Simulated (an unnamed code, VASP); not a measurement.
MoS2: VASP beside the unnamed code

File INCAR:

```
  PREC = Accurate
  ENCUT = 520
  EDIFF = 1E-7
  ISMEAR = 0
  SIGMA = 0.05
  LREAL = F
  LASPH = T
  NELM = 60
  ALGO = Normal
  ISIF = 2
  LWAVE = F
  LCHARG = F
  GGA = PE
  IVDW = 12
  NBANDS = 35
```

File KPOINTS:

```
regular mesh
0
Gamma
  12 12 4
```

POSCAR

```
MoS2
1.0
    3.1493579417      0.0000000000      0.0000000000
   -1.5746789709      2.7274239831      0.0000000000
    0.0000000000      0.0000000000     12.0917670417
Mo S
2 4
Direct
    0.2592547420      0.6666666667      0.2500000000
    0.7407452580      0.3333333333      0.7500000000
    0.4069057449      0.6666666667      0.6204968003
    0.5930942551      0.3333333333      0.1204968003
    0.4069057449      0.6666666667      0.8795031997
    0.5930942551      0.3333333333      0.3795031997
```

Input for the unnamed code:

```yaml
crystal:
  lattice:
    - [3.1493579417, 0.0, 0.0]
    - [-1.5746789709, 2.7274239831, 0.0]
    - [0.0, 0.0, 12.0917670417]
  atoms:
    - { symbol: Mo, position: [0.259254742, 0.6666666667, 0.25] }
    - { symbol: Mo, position: [0.740745258, 0.3333333333, 0.75] }
    - { symbol: S, position: [0.4069057449, 0.6666666667, 0.6204968003] }
    - { symbol: S, position: [0.5930942551, 0.3333333333, 0.1204968003] }
    - { symbol: S, position: [0.4069057449, 0.6666666667, 0.8795031997] }
    - { symbol: S, position: [0.5930942551, 0.3333333333, 0.3795031997] }
basis:
  ecutwfc: 420
kpoints:
  mp_grid: { grid: [12, 12, 4] }
hamiltonian:
  xc: pbe
  pseudopotentials: { kind: paw, paw: { folder: soft_1 } }
  dispersion: d3bj
scf:
  occupations: { method: gaussian, width: 0.05 }
output:
  forces: true
  stress: true
  eigenvalues: true
```

Change from the starting cell: mode 4 frozen in at -0.233 Å, equal normal strain along x, y and z +0.0000.

Alike in both runs: task single point; functional PBE; dispersion D3(BJ); k mesh 12 × 12 × 4; occupations gaussian, width 0.05 eV; no spin polarisation.

```csv
,VASP,unnamed code
version,VASP 6.6.1,unnamed code
potentials or method,"VASP PAW PBE potentials, release 64 (Mo_sv, S)","scalar-relativistic, plane waves, PAW"
plane-wave cutoff (eV),520,420
valence electrons in the cell,52,52
```

|  | VASP | unnamed code | unnamed code less VASP |
| --- | --- | --- | --- |
| gap on the k mesh at the Fermi level (eV) | 0.78 | 0.77 | -0.015 |
| least direct gap on the mesh (eV) | 1.71 | 1.71 | -0.004 |
| pressure (GPa) | 0.1 | 0.2 | +0.14 |
| traceless stress, the component that is largest in VASP (GPa) | 0.21 | 0.24 | +0.036 |
| rms of the force components (eV/Å) | 0.048 | 0.044 | -0.0037 |

Atom by atom the forces differ by 0.007 eV/Å (rms over components).

How long it took:

- unnamed code: 42 s of wall time on 2 threads of an Arm Neoverse N1, started by `dft run input.yaml --threads 2 --pin off --max-ram 4096MiB --backend cpu --events-out ev --progress --plain --runs-dir out`.

Each time is that of a single run on a shared host, so it is rough. A time includes anything else that the run computed. The unnamed code was a development build.
